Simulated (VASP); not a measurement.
# WS2 in VASP: a series of runs, part 3 of 3

VASP 6.6.1.

## (4) Single point, PBE+D3(BJ) (strain along c alone, the other axes held: -2.0 %, then relaxed in part)

The input, INCAR:

```
SYSTEM = WS2
PREC = Accurate ; ENCUT = 520
EDIFF = 1E-7 ; ISMEAR = 0
SIGMA = 0.02 ; LREAL = .FALSE.
LASPH = .TRUE. ; NELM = 60
ALGO = Normal ; ISIF = 2
LWAVE = .FALSE. ; LCHARG = .FALSE.
GGA = PE ; IVDW = 12
NBANDS = 35
```

The input, KPOINTS:

```
regular mesh
0
G
  12 12 4
  0 0 0
```

The input, POSCAR:

```
WS2
1.0
    3.1541811833      0.0000000000      0.0000000000
   -1.5770905917      2.7316010329      0.0000000000
    0.0000000000      0.0000000000     11.9030033709
W S
2 4
Direct
    0.3333333333      0.6666666667      0.7500000000
    0.6666666667      0.3333333333      0.2500000000
    0.3333333333      0.6666666667      0.1180029314
    0.6666666667      0.3333333333      0.6180029314
    0.3333333333      0.6666666667      0.3819970686
    0.6666666667      0.3333333333      0.8819970686
```

Potentials or basis: VASP PAW PBE potentials, release 64 (W_sv, S).

Started as:

```
> cat potpaw_PBE.64/W_sv/POTCAR potpaw_PBE.64/S/POTCAR > POTCAR
> mpirun -np 1 vasp_std > vasp.out
```

OUTCAR:

```text
SYSTEM = WS2
   PREC = Accurate
   ENCUT = 520
   EDIFF = 1E-7
   ISMEAR = 0
   LREAL = .FALSE.
   LASPH = .TRUE.
   NELM = 60
   ISIF = 2
   GGA = PE
   IVDW = 12
 IVDW          = 12

 ion  position               nearest neighbor table
   1  0.333  0.667  0.750-   4 2.41   6 2.41   4 2.41   6 2.41   4 2.41   6 2.41
   2  0.667  0.333  0.250-   3 2.41   5 2.41   3 2.41   5 2.41   3 2.41   5 2.41
   3  0.333  0.667  0.118-   2 2.41   2 2.41   2 2.41
   4  0.667  0.333  0.618-   1 2.41   1 2.41   1 2.41
   5  0.333  0.667  0.382-   2 2.41   2 2.41   2 2.41
   6  0.667  0.333  0.882-   1 2.41   1 2.41   1 2.41

  LATTYP: Found a hexagonal cell.
 ALAT       =     3.1541811833
 C/A-ratio  =     3.7737221419

  Lattice vectors:

 A1 = (   3.1541811833,   0.0000000000,   0.0000000000)
 A2 = (  -1.5770905917,   2.7316010329,   0.0000000000)
 A3 = (   0.0000000000,   0.0000000000,  11.9030033709)

Analysis of symmetry for initial positions (statically):
=====================================================================
 Subroutine PRICEL returns:
 Original cell was already a primitive cell.

 Routine SETGRP: Setting up the symmetry group for a
 hexagonal supercell.

 Subroutine GETGRP returns: Found 24 space group operations
[... 182 lines left out ...]

 k-point     1 :       0.0000    0.0000    0.0000
  band No.  band energies     occupation
      1     -66.6555      2.00000
      2     -66.6554      2.00000
      3     -30.9143      2.00000
      4     -30.9142      2.00000
      5     -30.7382      2.00000
      6     -30.7382      2.00000
[... 901 lines left out ...]
     34      12.0252      0.00000
     35      13.6897      0.00000

 [... further k-points ...]

------------------------ aborting loop because EDIFF is reached ----------------------------------------

 Edisp (eV)   -2.66788

 E8    (eV) :    -1.1216

  FORCE on cell =-STRESS in cart. coord.  units (eV):
  Direction    XX          YY          ZZ          XY          YZ          ZX
  --------------------------------------------------------------------------------------
  -------------------------------------------------------------------------------------
  Total       0.13568     0.13568     0.96888    -0.00000     0.00000     0.00000
  in kB       2.11968     2.11968    15.13631    -0.00000     0.00000     0.00000
  external pressure =        6.46 kB  Pullay stress =        0.00 kB

 VOLUME and BASIS-vectors are now :
 -----------------------------------------------------------------------------
  energy-cutoff  :      520.00
  volume of cell :      102.56
      direct lattice vectors                 reciprocal lattice vectors
     3.154181183  0.000000000  0.000000000     0.317039492  0.183042836  0.000000000
    -1.577090592  2.731601033  0.000000000     0.000000000  0.366085672  0.000000000
     0.000000000  0.000000000 11.903003371     0.000000000  0.000000000  0.084012410

 POSITION                                       TOTAL-FORCE (eV/Angst)
 -----------------------------------------------------------------------------------
     -0.00000      1.82107      8.92725        -0.000000      0.000000      0.000000
      1.57709      0.91053      2.97575         0.000000     -0.000000      0.000000
     -0.00000      1.82107      1.40459         0.000000      0.000000     -0.003351
      1.57709      0.91053      7.35609        -0.000000      0.000000     -0.003351
     -0.00000      1.82107      4.54691         0.000000      0.000000      0.003351
      1.57709      0.91053     10.49841        -0.000000     -0.000000      0.003351
 -----------------------------------------------------------------------------------
    total drift:                               -0.000000      0.000000     -0.000000

  FREE ENERGIE OF THE ION-ELECTRON SYSTEM (eV)
  ---------------------------------------------------
  free  energy   TOTEN  =       -49.7904942358 eV

  energy  without entropy=      -49.7904942358  energy(sigma->0) =      -49.79049424
```

OSZICAR:

```text
N       E                     dE             d eps       ncg     rms          rms(c)
DAV:   1     0.514961902954E+03    0.51496E+03   -0.28545E+04  4350   0.149E+03
DAV:   2    -0.159518779243E+02   -0.53091E+03   -0.51238E+03  4621   0.413E+02
DAV:   3    -0.489815713273E+02   -0.33030E+02   -0.32442E+02  4928   0.977E+01
DAV:   4    -0.497723191911E+02   -0.79075E+00   -0.78707E+00  4804   0.157E+01
DAV:   5    -0.497876304139E+02   -0.15311E-01   -0.15293E-01  4851   0.232E+00    0.385E+01
DAV:   6    -0.474847922047E+02    0.23028E+01   -0.80872E+00  4547   0.192E+01    0.166E+01
DAV:   7    -0.472694731060E+02    0.21532E+00   -0.26666E+00  4297   0.848E+00    0.677E+00
DAV:   8    -0.471230107043E+02    0.14646E+00   -0.41087E-01  4462   0.443E+00    0.228E+00
DAV:   9    -0.471257723041E+02   -0.27616E-02   -0.52903E-02  4786   0.119E+00    0.122E+00
DAV:  10    -0.471231566608E+02    0.26156E-02   -0.27708E-02  4724   0.107E+00    0.416E-01
DAV:  11    -0.471226345777E+02    0.52208E-03   -0.47588E-03  4399   0.427E-01    0.195E-01
DAV:  12    -0.471226020490E+02    0.32529E-04   -0.18737E-04  4545   0.803E-02    0.927E-02
DAV:  13    -0.471226131890E+02   -0.11140E-04   -0.37265E-05  4439   0.360E-02    0.579E-02
DAV:  14    -0.471226148534E+02   -0.16644E-05   -0.27876E-05  4721   0.309E-02    0.407E-02
DAV:  15    -0.471226135051E+02    0.13483E-05   -0.40639E-06  4627   0.139E-02    0.233E-02
DAV:  16    -0.471226135015E+02    0.35534E-08   -0.13491E-06  4178   0.466E-03    0.870E-03
DAV:  17    -0.471226135963E+02   -0.94763E-07   -0.15630E-07  2907   0.182E-03
   1 F= -.49790494E+02 E0= -.49790494E+02  d E =-.141942E-12
```

stdout:

```text
POSCAR found type information on POSCAR W S
 POSCAR found :  2 types and       6 ions
 scaLAPACK will be used
 LDA part: xc-table for (Slater+PW92), standard interpolation
 POSCAR, INCAR and KPOINTS ok, starting setup
 FFT: planning ... GRIDC
 FFT: planning ... GRID_SOFT
 FFT: planning ... GRID
 WAVECAR not read
 entering main loop
```

Wall time 2.8 min (1 thread of Intel Xeon Platinum 8259CL at 2.50GHz (Skylake/Cascade Lake), shared host); peak memory 0.32 GiB.

What came out:

```yaml
Free_energy: -49.7905 eV
Pressure: 0.6 GPa
Largest_force: 0.003 eV/Å
Band_gap_on_the_k_mesh: 0.80 eV (least direct gap 1.81 eV)
Dispersion_energy_per_atom: -0.445 eV
```

Forces on the atoms (eV/Å):
```
W    0.000  0.000  0.000
W    0.000  0.000  0.000
S    0.000  0.000 -0.003
S    0.000  0.000 -0.003
S    0.000  0.000  0.003
S    0.000  0.000  0.003
```

Caveat: the cell differs from its parent crystal (strain along c alone, the other axes held: -2.0 %, then relaxed in part); spin-orbit coupling is left out, which moves the levels of the heavy elements. A k mesh can miss the band edges.

## (5) Single point, PBE+D3(BJ)

This run uses another cell than the first one, of 17.09 Å³/atom.

The input, INCAR:

```
PREC     = Accurate       # precision mode
ENCUT    = 520            # plane-wave cutoff, eV
EDIFF    = 1E-6           # SCF threshold, eV
ISMEAR   = 0              # smearing method
SIGMA    = 0.02           # smearing width, eV
LREAL    = False          # projectors in reciprocal space
LASPH    = True           # aspherical terms in the spheres
NELM     = 100            # most SCF steps
ALGO     = Normal         # electronic algorithm
ISIF     = 2              # what is computed and relaxed
LWAVE    = False          # write WAVECAR
LCHARG   = False          # write CHGCAR
GGA      = PE             # functional
IVDW     = 12             # dispersion correction
NBANDS   = 35             # bands
```

The input, KPOINTS:

```
Automatic mesh
0
Gamma
  12 12 4
```

POSCAR is that of step 4.

Started as:

```
> cat potpaw_PBE.64/W_sv/POTCAR potpaw_PBE.64/S/POTCAR > POTCAR
> mpirun -np 1 vasp_std > vasp.out
```

Wall time 2.4 min (1 thread of Intel Xeon Platinum 8259CL at 2.50GHz (Skylake/Cascade Lake), shared host); peak memory 0.33 GiB.

The run converged. Its results:

* Free energy: -49.7905 eV
* Pressure: 0.6 GPa
* Band gap on the k mesh: 0.80 eV (least direct gap 1.81 eV)
* Dispersion energy per atom: -0.445 eV

Forces in eV/Å, atoms in the order of the input:
```
W    0.000  0.000  0.000
W    0.000  0.000  0.000
S    0.000  0.000 -0.003
S    0.000  0.000 -0.003
S    0.000  0.000  0.003
S    0.000  0.000  0.003
```

Stress tensor (GPa, compression positive):
```
0.21 0.00 0.00
0.00 0.21 0.00
0.00 0.00 1.51
```

Levels at points of the mesh, in eV from the valence-band top:
```tsv
k point	band 22	band 23	band 24	band 25	band 26	band 27	band 28	band 29	band 30	band 31
(0.00, 0.00, 0.00)	-2.31	-2.31	-1.37	-1.31	0.00	2.16	2.16	2.16	2.16	2.18
(0.50, 0.00, 0.00)	-2.85	-2.18	-1.91	-1.86	-1.63	2.19	2.25	2.44	2.81	2.98
(0.00, 0.00, 0.50)	-2.35	-2.35	-2.35	-0.29	-0.29	2.14	2.14	2.14	2.14	2.33
(0.50, 0.00, 0.50)	-3.06	-2.02	-2.02	-1.74	-1.74	2.21	2.21	2.66	2.66	3.33
```

Caveat: spin-orbit coupling is left out, which moves the levels of the heavy elements. A k mesh can miss the band edges.

## (6) Single point, PBE+D3(BJ) (strain along c alone, the other axes held: -1.0 %, then relaxed in part)

INCAR, as its differences from that of step 5:

```diff
@@ -2,3 +2,3 @@
 ENCUT    = 520            # plane-wave cutoff, eV
-EDIFF    = 1E-6           # SCF threshold, eV
+EDIFF    = 1E-7           # SCF threshold, eV
 ISMEAR   = 0              # smearing method
```

The input, KPOINTS:

```
regular mesh
0
Gamma
  12 12 4
```

The input, POSCAR:

```
WS2
1.0
    3.1541811833      0.0000000000      0.0000000000
   -1.5770905917      2.7316010329      0.0000000000
    0.0000000000      0.0000000000     12.0244625889
W S
2 4
Direct
    0.3333333333      0.6666666667      0.7500000000
    0.6666666667      0.3333333333      0.2500000000
    0.3333333333      0.6666666667      0.1191779002
    0.6666666667      0.3333333333      0.6191779002
    0.3333333333      0.6666666667      0.3808220998
    0.6666666667      0.3333333333      0.8808220998
```

Potentials or basis: VASP PAW PBE potentials, release 64 (W_sv, S).

Started as:

```
> cat potpaw_PBE.64/W_sv/POTCAR potpaw_PBE.64/S/POTCAR > POTCAR
> mpirun -np 1 vasp_std > vasp.out
```

Wall time 2.6 min (1 thread of Intel Xeon Platinum 8259CL at 2.50GHz (Skylake/Cascade Lake), shared host); peak memory 0.33 GiB.

It converged, with:

```yaml
Free_energy: -49.7978 eV
Pressure: 0.3 GPa
Largest_force: 0.004 eV/Å
Band_gap_on_the_k_mesh: 0.85 eV (least direct gap 1.82 eV)
Dispersion_energy_per_atom: -0.440 eV
```

Forces in eV/Å, atoms in the order of the input:
```
W    0.000  0.000  0.000
W    0.000  0.000  0.000
S    0.000  0.000 -0.004
S    0.000  0.000 -0.004
S    0.000  0.000  0.004
S    0.000  0.000  0.004
```

Stress tensor (GPa, compression positive):
```
0.07 0.00 0.00
0.00 0.07 0.00
0.00 0.00 0.66
```

Levels at points of the mesh, in eV from the valence-band top:
```tsv
k point	band 23	band 24	band 25	band 26	band 27	band 28	band 29	band 30
(0.00, 0.00, 0.00)	-2.25	-1.37	-1.32	0.00	2.21	2.21	2.22	2.22
(0.50, 0.00, 0.00)	-2.10	-1.84	-1.82	-1.59	2.24	2.30	2.50	2.85
(0.00, 0.00, 0.50)	-2.29	-2.29	-0.30	-0.30	2.20	2.20	2.20	2.20
(0.50, 0.00, 0.50)	-1.96	-1.96	-1.69	-1.69	2.26	2.26	2.71	2.71
```

Caveat: the cell differs from its parent crystal (strain along c alone, the other axes held: -1.0 %, then relaxed in part); spin-orbit coupling is left out, which moves the levels of the heavy elements. A k mesh can miss the band edges.

## (7) Summary

```tsv
cell	gap on the mesh (eV)	pressure (GPa)
a = 3.139, b = 3.139, c = 11.895 Å, angles 90.0, 90.0, 120.0°, 6 atoms, atomic positions A	0.79	1.7
a = 3.154, b = 3.154, c = 11.782 Å, angles 90.0, 90.0, 120.0°, 6 atoms, atomic positions B	0.74	1.1
a = 3.154, b = 3.154, c = 11.903 Å, angles 90.0, 90.0, 120.0°, 6 atoms, atomic positions C	0.80	0.6
a = 3.154, b = 3.154, c = 12.024 Å, angles 90.0, 90.0, 120.0°, 6 atoms, atomic positions D	0.85	0.3
```

Alike in all rows: task single point; level PBE+D3(BJ); potentials or basis VASP PAW PBE potentials, release 64 (W_sv, S); no spin polarisation; k mesh 12 × 12 × 4; cutoff (eV) 520; smearing gaussian 0.02 eV.

Caveats: spin-orbit coupling is left out, which moves the levels of the heavy elements.

Total energies depend on the potentials used, so only differences within one code and one set of settings carry meaning.
